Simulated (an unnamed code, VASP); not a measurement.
**One calculation of ScAl2As3, two programs**

```
Sc Al As
1.0
     5.20289    0.00000    0.00000
    -2.60145    4.50584    0.00000
     0.00000    0.00000    4.99957
Sc Al As
1 2 3
Direct
  0.00000 0.00000 0.00000
  0.33333 0.66667 0.00000
  0.66667 0.33333 0.00000
  0.28425 0.00000 0.50000
  0.00000 0.28425 0.50000
  0.71575 0.71575 0.50000
```

Alike in both runs: task relaxation of cell and atoms; functional PBE; k mesh 12 × 12 × 8; occupations gaussian, width 0.1 eV; no spin polarisation.

```csv
,VASP,unnamed code
version,VASP 6.6.1,unnamed code
potentials or method,"VASP PAW PBE potentials, release 64 (Sc_sv, Al, As)","scalar-relativistic, plane waves, PAW"
plane-wave cutoff (eV),600,420
valence electrons in the cell,32,62
```

```tsv
	VASP	unnamed code	unnamed code less VASP
gap on the k mesh at the Fermi level, each at its own relaxed structure (eV)	none	none	-
relaxed volume (Å³/atom)	19.49	19.47	-0.022
relaxed length of the cell vector where the two differ most in proportion (Å)	5.208	5.205	-0.0029
```

A gap of «none» marks a metal or a gap that the smearing closes. VASP's potentials hold 32 valence electrons a cell and the unnamed code's 62, so a difference there can come from the potentials and not from the codes.

Time and hardware:

|  | VASP | unnamed code |
| --- | --- | --- |
| wall time | not given | 189 s |
| run on | 1 core | 1 thread |
| processor | Intel Xeon 8259CL | Arm Neoverse V2 |
| launch command | `mpirun -np 1 vasp_std > vasp.out` | `dft run input.yaml --threads 1 --pin off --max-ram 2560MiB --backend cpu --events-out ev --progress --plain --runs-dir out` |

Each run was timed once on a host shared with other jobs, which can slow it. The unnamed code's time covers its whole relaxation, of 5 steps. The unnamed code was a development build. These times show the scale of the cost.
